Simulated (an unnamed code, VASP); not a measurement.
Co: VASP beside the unnamed code

```
Co
1.0
     2.49338    0.00000    0.00000
    -1.24669    2.15933    0.00000
     0.00000    0.00000    4.03106
Co
2
Cartesian
  0.0000 1.4396 3.0233
  1.2467 0.7198 1.0078
```

Alike in both runs: task single point; functional PBE; k mesh 20 × 20 × 10; occupations gaussian, width 0.05 eV; collinear spin.

```csv
,VASP,unnamed code
version,VASP 6.6.1,unnamed code
potentials or method,"VASP PAW PBE potentials, release 64 (Co_sv)","scalar-relativistic, plane waves, PAW"
plane-wave cutoff (eV),690,420
valence electrons in the cell,34,34
```

The unnamed code gave:

```
gap on the k mesh at the Fermi level (eV)                     : none
pressure (GPa)                                                : 0.0
net moment per atom (μB)                                      : 1.60
size of the moment on the site where the two differ most (μB) : 1.68
```

Q: What did VASP give for the same quantities?

A: gap on the k mesh at the Fermi level (eV): none; pressure (GPa): -1.4; net moment per atom (μB): 1.60; size of the moment on the site where the two differ most (μB): 1.68.

Site moments also hang on the region over which each program counts them. A gap of «none» marks a metal or a gap that the smearing closes.
